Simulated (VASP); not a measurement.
Set up this calculation in VASP 6.6.1, as the native input.

```
Task                   : single point
Functional             : PBE
Potentials or basis    : VASP PAW PBE potentials, release 64 (B, N)
Cutoff                 : 600 eV
k mesh                 : 12 × 12 × 6
Occupations            : gaussian, width 0.05 eV
Spin                   : no spin polarisation
Dipole correction      : no
Further INCAR settings : ALGO = Normal; EDIFF = 1e-06; NBANDS = 16
```

The structure of BN lies in POSCAR:

```
BN
1.0
    2.5279428491      0.0000000000      0.0000000000
   -1.2639714246      2.1892627267      0.0000000000
    0.0000000000      0.0000000000      4.3141872663
B N
2 2
Direct
    0.6666666667      0.3333333333      0.9998064452
    0.3333333333      0.6666666667      0.4998064452
    0.6666666667      0.3333333333      0.6488647181
    0.3333333333      0.6666666667      0.1488647181
```

This cell differs from its parent crystal: atoms shifted along a free coordinate, c/a of the conventional cell at fixed volume 1.7066.

The input as run:

INCAR

```
SYSTEM = BN
PREC = Accurate
ENCUT = 600
EDIFF = 1E-6
ISMEAR = 0
SIGMA = 0.05
LREAL = .FALSE.
LASPH = .TRUE.
NELM = 120
ALGO = Normal
ISIF = 2
LWAVE = .FALSE.
LCHARG = .FALSE.
GGA = PE
NBANDS = 16
GGA_COMPAT = .FALSE.
```

KPOINTS

```
regular mesh
0
G
  12 12 6
  0 0 0
```

Potentials or basis: VASP PAW PBE potentials, release 64 (B, N).

Command:

```console
$ cat potpaw_PBE.64/B/POTCAR potpaw_PBE.64/N/POTCAR > POTCAR
$ mpirun -np 1 vasp_std > vasp.out
```

It gave:

```
Pressure               : 0.2 GPa
Largest force          : 2.579 eV/Å
Band gap on the k mesh : 3.45 eV (least direct gap 7.44 eV)
```

Caveat: the stress differs along the axes, from -19 to 10 GPa; forces of over 1 eV/Å act on the atoms, so gaps and moduli don't describe the material at rest.

Run time: 23 s on 1 thread of Intel(R) Xeon(R) Processor (Emerald Rapids), on a shared host, peak memory 0.15 GiB.
